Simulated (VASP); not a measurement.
A run of VASP 6.6.1:

The input INCAR:

```
SYSTEM = Zr
  PREC = Accurate
  ENCUT = 500
  EDIFF = 1E-6
  ISMEAR = -1
  SIGMA = 0.05
  LREAL = .FALSE.
  LASPH = .TRUE.
  NELM = 120
  ALGO = Normal
  ISIF = 2
  LWAVE = .FALSE.
  LCHARG = .FALSE.
  GGA = PS
  NBANDS = 19
  GGA_COMPAT = .FALSE.
```

Contents of KPOINTS:

```
Automatic mesh
0
G
  8 8 5
  0 0 0
```

POSCAR

```
Zr
1.0
    3.1796978538      0.0000000000      0.0000000000
   -1.5898489269      2.7536991177      0.0000000000
    0.0000000000      0.0000000000      5.1363762097
Zr
2
Direct
    0.3333333333      0.6666666667      0.2500000000
    0.6666666667      0.3333333333      0.7500000000
```

Potentials or basis: VASP PAW PBE potentials, release 64 (Zr_sv).

The run is started by

```bash
$ cat potpaw_PBE.64/Zr_sv/POTCAR > POTCAR
$ mpirun -np 1 vasp_std > vasp.out
```

Hardware: 1 thread of Intel Xeon 8481C, with other jobs on the host.

Q: How long does it take, and how much memory?

A: Wall time 15 s on 1 thread of Intel Xeon 8481C, on a shared host, peak memory 0.16 GiB. Counts: scf iterations 12, k points 30.
